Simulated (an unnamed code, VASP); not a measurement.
# One calculation of Co, two programs

File INCAR:

```
PREC     = Accurate       # precision mode
ENCUT    = 510            # plane-wave cutoff, eV
EDIFF    = 1E-8           # SCF threshold, eV
ISMEAR   = 0              # smearing method
SIGMA    = 0.05           # smearing width, eV
LREAL    = False          # projectors in reciprocal space
LASPH    = True           # aspherical terms in the spheres
NELM     = 200            # most SCF steps
ALGO     = Normal         # electronic algorithm
ISIF     = 2              # what is computed and relaxed
LWAVE    = False          # write WAVECAR
LCHARG   = False          # write CHGCAR
ISPIN    = 2              # spin polarisation
MAGMOM   = 1.72 1.72      # initial moments
LORBIT   = 11             # projections on sites
LMAXMIX  = 4              # l up to which the mixer works
LEFG     = True         
NBANDS   = 28             # bands
GGA_COMPAT= False
```

File KPOINTS:

```
Automatic mesh
0
Gamma
  20 20 12
```

Contents of POSCAR:

```
Co
1.0
    2.4294651523      0.0000000000      0.0000000000
   -1.2147325761      2.1039785395      0.0000000000
    0.0000000000      0.0000000000      3.9179744593
Co
2
Direct
    0.3333333333      0.6666666667      0.2500000000
    0.6666666667      0.3333333333      0.7500000000
```

Input for the unnamed code:

```yaml
crystal:
  lattice:
    - [2.4294651523, 0.0, 0.0]
    - [-1.2147325761, 2.1039785395, 0.0]
    - [0.0, 0.0, 3.9179744593]
  atoms:
    - { symbol: Co, position: [0.3333333333, 0.6666666667, 0.25], spin: 1.72 }
    - { symbol: Co, position: [0.6666666667, 0.3333333333, 0.75], spin: 1.72 }
basis:
  ecutwfc: 420
  ecutrho_ratio: 4
kpoints:
  mp_grid: { grid: [20, 20, 12] }
hamiltonian:
  xc: lda
scf:
  occupations: { method: gaussian, width: 0.05 }
  lower_state_search: "off"
output:
  forces: true
  stress: true
  eigenvalues: true
  populations: true
  efg: { contact_densities: true, quadrupole_moments_barn: { Co: 0.42 } }
magnetization:
  spin_polarized: true
checkpoint:
  read: start.run
  write: ck
  compress: false
  write_wavefunctions: false
  write_every: 100000
```

Alike in both runs: task electric field gradients; functional LDA; k mesh 20 × 20 × 12; occupations gaussian, width 0.05 eV; collinear spin.

|  | VASP | unnamed code |
| --- | --- | --- |
| version | VASP 6.6.1 | unnamed code |
| potentials or method | VASP PAW LDA potentials, release 64 (Co_sv) | scalar-relativistic, plane waves, PAW |
| plane-wave cutoff (eV) | 510 | 420 |
| valence electrons in the cell | 34 | 34 |

|  | VASP | unnamed code | unnamed code less VASP |
| --- | --- | --- | --- |
| gap on the k mesh at the Fermi level (eV) | none | none | - |
| net moment per atom (μB) | 1.50 | 1.52 | +0.025 |
| size of the moment on the site where the two differ most (μB) | 1.52 | 1.57 | +0.040 |
| size of Vzz on the site where it differs most (V/Å²) | 4.4 | 4.6 | +0.16 |

LDA's correlation is that of Perdew and Zunger in VASP and of Perdew and Wang (1992) in the unnamed code. Site moments also hang on the region over which each program counts them. A gap of «none» marks a metal or a gap that the smearing closes. The unnamed code's warnings: stability check not made.

How long it took:

- unnamed code: 23 s of wall time on 1 thread of an Arm Neoverse N1, started by `dft run input.yaml --threads 1 --pin off --max-ram 2560MiB --backend cpu --events-out ev --progress --plain --runs-dir out`.

Each run was timed once on a host shared with other jobs, which can slow it. A time includes anything else that the run computed. The unnamed code was a development build.
